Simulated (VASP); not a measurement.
# C (P6_3/mmc) in VASP: settings compared

C is run at these levels: PBE+D2, PBE+TS; tasks: single point.

Program: VASP 6.6.1. These are calculated values, not measurements. Logs are shortened: lines on timing, memory, paths and dates and some standing lists are left out, and cuts for length are marked.

### 1 The cell of the first run

It takes space group P6_3/mmc (No. 194, hexagonal). Conventional cell: a = 2.461 Å, b = 2.461 Å, c = 6.708 Å, α = 90.00°, β = 90.00°, γ = 120.00°. C (site symmetry -6m2) has 3 C at 1.42 Å within 1.9 Å. C (site symmetry -6m2) has 3 C at 1.42 Å within 1.9 Å.

### 2 Single point, PBE+D2

The input, INCAR:

```
  ALGO = Normal
  EDIFF = 1E-7
  ENCUT = 520
  ISIF = 2
  ISMEAR = 0
  IVDW = 1
  LASPH = T
  LCHARG = F
  LREAL = F
  LWAVE = F
  NELM = 100
  PREC = Accurate
  SIGMA = 0.02
```

The input, KPOINTS:

```
k-points
0
Gamma
  9 9 3
```

The input, POSCAR:

```
C
1.0
    2.4610000000      0.0000000000      0.0000000000
   -1.2305000000      2.1312885187      0.0000000000
    0.0000000000      0.0000000000      6.7080000000
C
4
Direct
    0.0000000000      0.0000000000      0.2500000000
    0.0000000000      0.0000000000      0.7500000000
    0.3333333333      0.6666666667      0.2500000000
    0.6666666667      0.3333333333      0.7500000000
```

Potentials or basis: VASP PAW PBE potentials, release 64 (C).

Started as:

```console
$ cat potpaw_PBE.64/C/POTCAR > POTCAR
$ mpirun -np 1 vasp_std > vasp.out
```

OUTCAR:

```text
EDIFF = 1E-7
   ENCUT = 520
   ISIF = 2
   ISMEAR = 0
   IVDW = 1
   LASPH = T
   LREAL = F
   NELM = 100
   PREC = Accurate
  IVDW =   1

 Found     24 irreducible k-points:

 Following reciprocal coordinates:
            Coordinates               Weight
  0.000000  0.000000  0.000000      1.000000
  0.111111 -0.000000  0.000000      6.000000
  0.222222 -0.000000  0.000000      6.000000
  0.333333 -0.000000  0.000000      6.000000
  0.444444 -0.000000  0.000000      6.000000
  0.111111  0.111111  0.000000      6.000000
   k-points           NKPTS =     24   k-points in BZ     NKDIM =     24   number of bands    NBANDS=     12
   number of dos      NEDOS =    301   number of ions     NIONS =      4
   total plane-waves  NPLWV =  16200
   dimension x,y,z NGX =    18 NGY =   18 NGZ =   50
   dimension x,y,z NGXF=    36 NGYF=   36 NGZF=  100
   ions per type =               4
   NGX,Y,Z   is equivalent  to a cutoff of  12.16, 12.16, 12.39 a.u.
   NGXF,Y,Z  is equivalent  to a cutoff of  24.32, 24.32, 24.78 a.u.
 SYSTEM =  unknown system
   PREC   = accura    normal or accurate (medium, high low for compatibility)
   ISTART =      0    job   : 0-new  1-cont  2-samecut
   ICHARG =      2    charge: 1-file 2-atom 10-const
   ISPIN  =      1    spin polarized calculation?
   LNONCOLLINEAR =      F non collinear calculations
   LSORBIT =      F    spin-orbit coupling
   LASPH  =      T    aspherical Exc in radial PAW
   ENCUT  =  520.0 eV  38.22 Ry    6.18 a.u.   4.58  4.58 12.47*2*pi/ulx,y,z
   NELM   =    100;   NELMIN=  2; NELMDL= -5     # of ELM steps
   EDIFF  = 0.1E-06   stopping-criterion for ELM
   LREAL  =      F    real-space projection
   EDIFFG = 0.1E-05   stopping-criterion for IOM
   NSW    =      0    number of steps for IOM
   IBRION =     -1    ionic relax: 0-MD 1-quasi-New 2-CG
   NFREE  =      0    steps in history (QN), initial steepest desc. (CG)
   ISIF   =      2    stress and relaxation
   ISYM   =      2    0-nonsym 1-usesym 2-fastsym
   POTIM  = 0.5000    time-step for ionic-motion
   TEBEG  =    0.0;   TEEND  =   0.0 temperature during run

   SCALEE = 1.0000    scale energy and forces
   PSTRESS=    0.0 pullay stress
   NELECT =      16.0000    total number of electrons
   NUPDOWN=      -1.0000    fix difference up-down
   EMIN   =  10.00;   EMAX   =-10.00  energy-range for DOS
   EFERMI =   0.00;   METHOD = LEGACY
   ISMEAR =     0;   SIGMA  =   0.02  broadening in eV -4-tet -1-fermi 0-gaus
   EFERMI_NEDOS =   21; number of points for ismear=-14 and -15
   IALGO  =     38    algorithm
   IMIX   =      4    mixing-type and parameters
     AMIX     =   0.40;   BMIX     =  1.00
     AMIX_MAG =   1.60;   BMIX_MAG =  1.00
  volume/ion in A,a.u.               =       8.80        59.36
  Fermi-wavevector in a.u.,A,eV,Ry     =   1.258923  2.379020 21.563700  1.584887
  Thomas-Fermi vector in A             =   2.392508
   LORBIT       =      0    0 simple, 1 ext, 2 COOP (PROOUT), +10 PAW based schemes
   GGA     = PE    functional components
   LHFCALC =     F    Hartree Fock is set to
   AEXX    =    0.0000 exact exchange contribution
   IVDW    =     1    specifies the selected vdW correction
   LEPSILON=     F    determine dielectric tensor
   LRPA    =     F    only Hartree local field effects (RPA)

   CSHIFT  =0.1000    complex shift for real part using Kramers Kronig

   OMEGAMAX=  -1.0    maximum frequency
 non-spin polarized calculation
 Gauss-broadening in eV      SIGMA  =   0.02
  energy-cutoff  :      520.00
  volume of cell :       35.18
 maximum number of plane-waves:       979
   NGX =  9   NGY =  9   NGZ = 25

 number of electron      15.9999994 magnetization

 Free energy of the ion-electron system (eV)
  ---------------------------------------------------
  ext. energy  EPLUGINS =         0.00000000
  ---------------------------------------------------
  free energy    TOTEN  =       -36.82435128 eV

  energy without entropy =      -36.82394101  energy(sigma->0) =      -36.82414614

 E-fermi :   4.7047     XC(G=0): -10.3361

 val. band max:        4.6870053783   @ k =   0.3333   0.3333   0.0000
 cond. band min:       4.7119722452   @ k =   0.3333   0.3333   0.3333
 fundamental gap:      0.0249668669
 Fermi energy:         4.7046733079

 k-point     1 :       0.0000    0.0000    0.0000
  band No.  band energies     occupation
      1     -14.9827      2.00000
      2     -14.6826      2.00000
      3      -3.8371      2.00000
      4      -1.8708      2.00000
      5       1.6926      2.00000
      6       1.6926      2.00000
      7       1.7109      2.00000
      8       1.7109      2.00000
      9       8.9787      0.00000
     10      13.0621      0.00000
     11      13.0628      0.00000
     12      13.1137      0.00000

 k-point     2 :       0.1111   -0.0000    0.0000
  band No.  band energies     occupation
      1     -14.6874      2.00000
      2     -14.3926      2.00000
      3      -3.4786      2.00000
      4      -1.5357      2.00000
      5       0.5619      2.00000
      6       0.6047      2.00000
      7       1.1101      2.00000
      8       1.1427      2.00000
      9       9.3354      0.00000
     10      13.1155      0.00000
     11      13.2270      0.00000
     12      14.2907      0.00000

 k-point     3 :       0.2222   -0.0000    0.0000
  band No.  band energies     occupation
      1     -13.8075      2.00000
      2     -13.5286      2.00000
      3      -2.4178      2.00000
      4      -2.0168      2.00000
      5      -1.9296      2.00000
      6      -0.5533      2.00000
      7      -0.0561      2.00000
      8      -0.0104      2.00000
      9      10.4057      0.00000
     10      12.4834      0.00000
     11      12.8179      0.00000
     12      13.0649      0.00000

 k-point     4 :       0.3333   -0.0000    0.0000
  band No.  band energies     occupation
      1     -12.3642      2.00000
      2     -12.1113      2.00000
      3      -4.9786      2.00000
      4      -4.8453      2.00000
      5      -1.0828      2.00000
      6      -1.0308      2.00000
      7      -0.7182      2.00000
      8       0.9707      2.00000
      9       9.2382      0.00000
     10      10.1408      0.00000
     11      12.0746      0.00000
     12      12.3730      0.00000

 k-point     5 :       0.4444   -0.0000    0.0000
  band No.  band energies     occupation
      1     -10.4314      2.00000
      2     -10.2204      2.00000
      3      -7.7479      2.00000
      4      -7.5814      2.00000
      5      -1.6493      2.00000
      6      -1.5946      2.00000
      7       1.3365      2.00000
      8       2.4761      2.00000
      9       6.5875      0.00000
     10       7.5018      0.00000
     11      12.0048      0.00000
     12      12.3913      0.00000

 k-point     6 :       0.1111    0.1111    0.0000
  band No.  band energies     occupation
      1     -14.0998      2.00000
      2     -13.8157      2.00000
      3      -2.7684      2.00000
      4      -0.9968      2.00000
      5      -0.9572      2.00000
      6      -0.8759      2.00000
      7      -0.0373      2.00000
      8      -0.0093      2.00000
      9      10.0542      0.00000
     10      13.3735      0.00000
     11      13.7069      0.00000
     12      13.8117      0.00000

 [... further k-points ...]

------------------------ aborting loop because EDIFF is reached ----------------------------------------

  DFT-D2 method for vdW energy calculation

  Number of pair interactions contributing to vdW energy:  149044

  Edisp (eV):   -0.49352

  FORCE on cell =-STRESS in cart. coord.  units (eV):
  Direction    XX          YY          ZZ          XY          YZ          ZX
  --------------------------------------------------------------------------------------
  -------------------------------------------------------------------------------------
  Total       0.43163     0.43163    -0.36197     0.00000    -0.00000     0.00000
  in kB      19.65516    19.65516   -16.48294     0.00000    -0.00000     0.00000
  external pressure =        7.61 kB  Pullay stress =        0.00 kB

 VOLUME and BASIS-vectors are now :
 -----------------------------------------------------------------------------
  energy-cutoff  :      520.00
  volume of cell :       35.18
      direct lattice vectors                 reciprocal lattice vectors
     2.461000000  0.000000000  0.000000000     0.406338887  0.234599866  0.000000000
    -1.230500000  2.131288519  0.000000000     0.000000000  0.469199731  0.000000000
     0.000000000  0.000000000  6.708000000     0.000000000  0.000000000  0.149075730

 POSITION                                       TOTAL-FORCE (eV/Angst)
 -----------------------------------------------------------------------------------
      0.00000      0.00000      1.67700        -0.000000      0.000000      0.000000
      0.00000      0.00000      5.03100        -0.000000     -0.000000      0.000000
     -0.00000      1.42086      1.67700        -0.000000     -0.000000     -0.000000
      1.23050      0.71043      5.03100         0.000000      0.000000      0.000000
 -----------------------------------------------------------------------------------
    total drift:                                0.000000     -0.000000      0.000000

  FREE ENERGIE OF THE ION-ELECTRON SYSTEM (eV)
  ---------------------------------------------------
  free  energy   TOTEN  =       -37.3178727064 eV

  energy  without entropy=      -37.3174624348  energy(sigma->0) =      -37.31766757
```

Run time: 11 s. Hardware: 1 thread of Intel Xeon Platinum 8259CL at 2.50GHz (Skylake/Cascade Lake), shared host; peak memory 0.13 GiB.

What came out:

| Quantity | Value |
| --- | --- |
| Free energy | -37.3179 eV |
| Pressure | 0.8 GPa |
| Band gap on the k mesh | zero (bands 8 and 9 overlap by 0.02 eV) |
| Dispersion energy per atom | -0.123 eV |

### 3 Single point, PBE+TS

INCAR, as its differences from that of step 2:

```diff
@@ -5,3 +5,3 @@
   ISMEAR = 0
-  IVDW = 1
+  IVDW = 2
   LASPH = T
```

KPOINTS is that of step 2.

POSCAR is that of step 2.

Potentials or basis: VASP PAW PBE potentials, release 64 (C).

Started as:

```console
$ cat potpaw_PBE.64/C/POTCAR > POTCAR
$ mpirun -np 1 vasp_std > vasp.out
```

It took 13 s on 1 thread of Intel Xeon Platinum 8259CL at 2.50GHz (Skylake/Cascade Lake), shared host; peak memory 0.13 GiB.

The run converged. Its results:

```yaml
Free_energy: -37.3977 eV
Pressure: -0.2 GPa
Band_gap_on_the_k_mesh: zero (bands 8 and 9 overlap by 0.02 eV)
Dispersion_energy_per_atom: -0.143 eV
```

Stress tensor (GPa, compression positive):
```
-0.09  0.00  0.00
 0.00 -0.09  0.00
 0.00  0.00 -0.48
```

Levels at points of the mesh, in eV from the Fermi level:
```tsv
k point	band 6	band 7	band 8	band 9	band 10	band 11
(0.00, 0.00, 0.00)	-3.01	-2.99	-2.99	4.27	8.36	8.36
```

### 4 Single point, PBE+TS

INCAR, as its differences from that of step 3:

```diff
@@ -9,2 +9,3 @@
   LREAL = F
+  LVDWSCS = T
   LWAVE = F
```

KPOINTS is that of step 3.

POSCAR is that of step 3.

Potentials or basis: VASP PAW PBE potentials, release 64 (C).

Started as:

```console
$ cat potpaw_PBE.64/C/POTCAR > POTCAR
$ mpirun -np 1 vasp_std > vasp.out
```

OUTCAR:

```text
EDIFF = 1E-7
   ENCUT = 520
   ISIF = 2
   ISMEAR = 0
   IVDW = 2
   LASPH = T
   LREAL = F
   NELM = 100
   PREC = Accurate
  IVDW =   2

 Found     24 irreducible k-points:

 Following reciprocal coordinates:
            Coordinates               Weight
  0.000000  0.000000  0.000000      1.000000
  0.111111 -0.000000  0.000000      6.000000
  0.222222 -0.000000  0.000000      6.000000
  0.333333 -0.000000  0.000000      6.000000
  0.444444 -0.000000  0.000000      6.000000
  0.111111  0.111111  0.000000      6.000000
   k-points           NKPTS =     24   k-points in BZ     NKDIM =     24   number of bands    NBANDS=     12
   number of dos      NEDOS =    301   number of ions     NIONS =      4
   total plane-waves  NPLWV =  16200
   dimension x,y,z NGX =    18 NGY =   18 NGZ =   50
   dimension x,y,z NGXF=    36 NGYF=   36 NGZF=  100
   ions per type =               4
   NGX,Y,Z   is equivalent  to a cutoff of  12.16, 12.16, 12.39 a.u.
   NGXF,Y,Z  is equivalent  to a cutoff of  24.32, 24.32, 24.78 a.u.
 SYSTEM =  unknown system
   PREC   = accura    normal or accurate (medium, high low for compatibility)
   ISTART =      0    job   : 0-new  1-cont  2-samecut
[... 148 lines left out ...]
      4      -0.9968      2.00000
      5      -0.9572      2.00000
      6      -0.8759      2.00000
      7      -0.0373      2.00000
      8      -0.0093      2.00000
      9      10.0542      0.00000
     10      13.3735      0.00000
     11      13.7069      0.00000
     12      13.8117      0.00000

 [... further k-points ...]

------------------------ aborting loop because EDIFF is reached ----------------------------------------

  Hirshfeld charges:
            ion         q(e)
   ------------------------------
      1     C        0.00083832
      2     C        0.00083832
      3     C       -0.00083832
      4     C       -0.00083832

  Tkatchenko/Scheffler method for vdW energy calculation

  Number of pair interactions contributing to vdW energy:  149044

  Edisp (eV):   -0.50963

  FORCE on cell =-STRESS in cart. coord.  units (eV):
  Direction    XX          YY          ZZ          XY          YZ          ZX
  --------------------------------------------------------------------------------------
  -------------------------------------------------------------------------------------
  Total       0.26925     0.26925    -0.07853     0.00000    -0.00000     0.00000
  in kB      12.26062    12.26062    -3.57623     0.00000    -0.00000     0.00000
  external pressure =        6.98 kB  Pullay stress =        0.00 kB

 VOLUME and BASIS-vectors are now :
 -----------------------------------------------------------------------------
  energy-cutoff  :      520.00
  volume of cell :       35.18
      direct lattice vectors                 reciprocal lattice vectors
     2.461000000  0.000000000  0.000000000     0.406338887  0.234599866  0.000000000
    -1.230500000  2.131288519  0.000000000     0.000000000  0.469199731  0.000000000
     0.000000000  0.000000000  6.708000000     0.000000000  0.000000000  0.149075730

 POSITION                                       TOTAL-FORCE (eV/Angst)
 -----------------------------------------------------------------------------------
      0.00000      0.00000      1.67700         0.000000     -0.000000      0.000000
      0.00000      0.00000      5.03100         0.000000      0.000000      0.000000
     -0.00000      1.42086      1.67700        -0.000000      0.000000     -0.000000
      1.23050      0.71043      5.03100        -0.000000     -0.000000     -0.000000
 -----------------------------------------------------------------------------------
    total drift:                                0.000000     -0.000000      0.000000

  FREE ENERGIE OF THE ION-ELECTRON SYSTEM (eV)
  ---------------------------------------------------
  free  energy   TOTEN  =       -37.3339810539 eV

  energy  without entropy=      -37.3335707823  energy(sigma->0) =      -37.33377592
```

OSZICAR:

```text
N       E                     dE             d eps       ncg     rms          rms(c)
DAV:   1     0.451519421826E+02    0.45152E+02   -0.83662E+03   576   0.123E+03
DAV:   2    -0.355016961569E+02   -0.80654E+02   -0.74394E+02   804   0.230E+02
DAV:   3    -0.391734591374E+02   -0.36718E+01   -0.36394E+01   740   0.490E+01
DAV:   4    -0.392211117596E+02   -0.47653E-01   -0.47606E-01   724   0.642E+00
DAV:   5    -0.392221985134E+02   -0.10868E-02   -0.10866E-02   732   0.915E-01    0.899E+00
DAV:   6    -0.373966089917E+02    0.18256E+01   -0.18003E+00   652   0.935E+00    0.526E+00
DAV:   7    -0.368166926201E+02    0.57992E+00   -0.19818E+00   656   0.992E+00    0.142E+00
DAV:   8    -0.368241887610E+02   -0.74961E-02   -0.60724E-02   656   0.167E+00    0.999E-02
DAV:   9    -0.368241575146E+02    0.31246E-04   -0.10646E-03   716   0.276E-01    0.570E-02
DAV:  10    -0.368243454882E+02   -0.18797E-03   -0.19891E-04   680   0.123E-01    0.223E-02
DAV:  11    -0.368243505836E+02   -0.50954E-05   -0.65932E-06   732   0.224E-02    0.422E-03
DAV:  12    -0.368243513511E+02   -0.76749E-06   -0.70145E-07   728   0.745E-03    0.229E-03
DAV:  13    -0.368243512802E+02    0.70914E-07   -0.10603E-07   632   0.279E-03
   1 F= -.37333981E+02 E0= -.37333776E+02  d E =-.410272E-03
```

stdout:

```text
POSCAR found type information on POSCAR C
 POSCAR found :  1 types and       4 ions
 scaLAPACK will be used
 LDA part: xc-table for (Slater+PW92), standard interpolation
 POSCAR, INCAR and KPOINTS ok, starting setup
 FFT: planning ... GRIDC
 FFT: planning ... GRID_SOFT
 FFT: planning ... GRID
 WAVECAR not read
 entering main loop
 augmentation electrons   16.0136856983577
 total        electrons   16.0136856983577
 augmentation electrons   8.34170260054400
 total        electrons   8.34170260054400
 augmentation electrons  0.399642085618824
 soft         electrons   15.6140429979695
 total        electrons   16.0136850835884
 translations:           3           3           1
```

Wall time 47 s (1 thread of Intel Xeon Platinum 8259CL at 2.50GHz (Skylake/Cascade Lake), shared host); peak memory 0.14 GiB.

What came out:

- Free energy: -37.3340 eV
- Pressure: 0.7 GPa
- Band gap on the k mesh: zero (bands 8 and 9 overlap by 0.02 eV)
- Dispersion energy per atom: -0.127 eV

The gap in the log of VASP goes by the Fermi energy; the results here count the filled bands.